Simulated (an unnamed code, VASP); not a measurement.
One calculation of Pd, two programs

```xyz
1
Lattice="0.0000 1.9203 1.9203 1.9203 0.0000 1.9203 1.9203 1.9203 0.0000" Properties=species:S:1:pos:R:3 pbc="T T T"
Pd    0.0000    0.0000    0.0000
```

Alike in both runs: task single point; functional LDA; k mesh 14 × 14 × 14; occupations methfessel-paxton of order 1, width 0.6 eV; collinear spin.

|  | VASP | unnamed code |
| --- | --- | --- |
| version | VASP 6.6.1 | unnamed code |
| potentials or method | VASP PAW LDA potentials, release 64 (Pd), cutoff 520 eV | plane waves (420 eV) with PAW, scalar-relativistic |
| valence electrons in the cell | 10 | 18 |

|  | VASP | unnamed code | unnamed code less VASP |
| --- | --- | --- | --- |
| pressure (GPa) | 0.4 | 0.1 | -0.26 |
| net moment per atom (μB) | 0.00 | 0.00 | 0.000 |

LDA's correlation is that of Perdew and Zunger in VASP and of Perdew and Wang (1992) in the unnamed code. VASP's potentials hold 10 valence electrons a cell and the unnamed code's 18, so a difference there can come from the potentials and not from the codes. The unnamed code's warnings: seeded moment not kept, stability check not made.

Cost of the runs:

- unnamed code: 2.8 s of wall time on 2 threads of an Arm Neoverse V1, started by `dft run input.yaml --threads 2 --pin off --max-ram 5120MiB --backend cpu --events-out ev --progress --plain --runs-dir out`.

Each run was timed once on a host shared with other jobs, which can slow it. A run may also have computed things that aren't shown. The unnamed code was a development build.
